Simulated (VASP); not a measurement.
A run of VASP 6.6.1:

File INCAR:

```
PREC = Accurate
ENCUT = 500
EDIFF = 1E-6
ISMEAR = -1
SIGMA = 0.05
LREAL = F
LASPH = T
NELM = 120
ALGO = Normal
ISIF = 2
LWAVE = F
LCHARG = F
GGA = RE
NBANDS = 50
GGA_COMPAT = F
```

File KPOINTS:

```
Automatic mesh
0
Gamma
  3 7 6
```

Contents of POSCAR:

```
SnS
1.0
   11.2741743471      0.0000000000      0.0000000000
    0.0000000000      4.0134047430      0.0000000000
    0.0000000000      0.0000000000      4.3627028232
Sn S
4 4
Direct
    0.8806000000      0.7500000000      0.8802000000
    0.6194000000      0.2500000000      0.3802000000
    0.3806000000      0.7500000000      0.6198000000
    0.1194000000      0.2500000000      0.1198000000
    0.1492000000      0.7500000000      0.5207000000
    0.3508000000      0.2500000000      0.0207000000
    0.6492000000      0.7500000000      0.9793000000
    0.8508000000      0.2500000000      0.4793000000
```

Potentials or basis: VASP PAW PBE potentials, release 64 (Sn_d, S).

Run with:

```sh
$ cat potpaw_PBE.64/Sn_d/POTCAR potpaw_PBE.64/S/POTCAR > POTCAR
$ mpirun -np 1 vasp_std > vasp.out
```

Hardware: 1 thread of AMD EPYC 7R43 64-Core Processor (Zen 3) (shared host).

How long does it take, and how much memory?

Wall time 8.6 min on 1 thread of AMD EPYC 7R43 64-Core Processor (Zen 3), with other jobs on the host, peak memory 0.34 GiB. Counts: scf iterations 14, k points 32.
